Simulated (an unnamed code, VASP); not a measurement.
**AlRu in VASP and in the unnamed code**

```
CELL_PARAMETERS angstrom
3.00000 0.00000 0.00000
0.00000 3.00000 0.00000
0.00000 0.00000 3.00000
ATOMIC_POSITIONS crystal
Ru 0.01155 0.01155 0.01155
Al 0.50000 0.50000 0.50000
```

Alike in both runs: task single point; functional HSE06; k mesh 4 × 4 × 4; occupations fermi-dirac, width 0.1 eV; no spin polarisation.

```csv
,VASP,unnamed code
version,VASP 6.6.1,unnamed-code development build
potentials or method,"VASP PAW PBE potentials, release 64 (Ru_pv, Al), cutoff 520 eV","plane waves, all-electron PAW datasets generated for the crystal"
```

The unnamed code gave:

| Property | Result |
| --- | --- |
| rms of the force components (eV/Å) | 0.242 |

Estimate VASP's values.

rms of the force components (eV/Å): 0.244.

Atom by atom the forces differ by 0.001 eV/Å (rms over components). The unnamed code ran all-electron here, and VASP with PAW potentials. The unnamed code's warnings: filled band counts differ across k points.

The k mesh is coarse, so the values compare programs but aren't converged.

The command was `mpirun -np 1 vasp_std > vasp.out`.
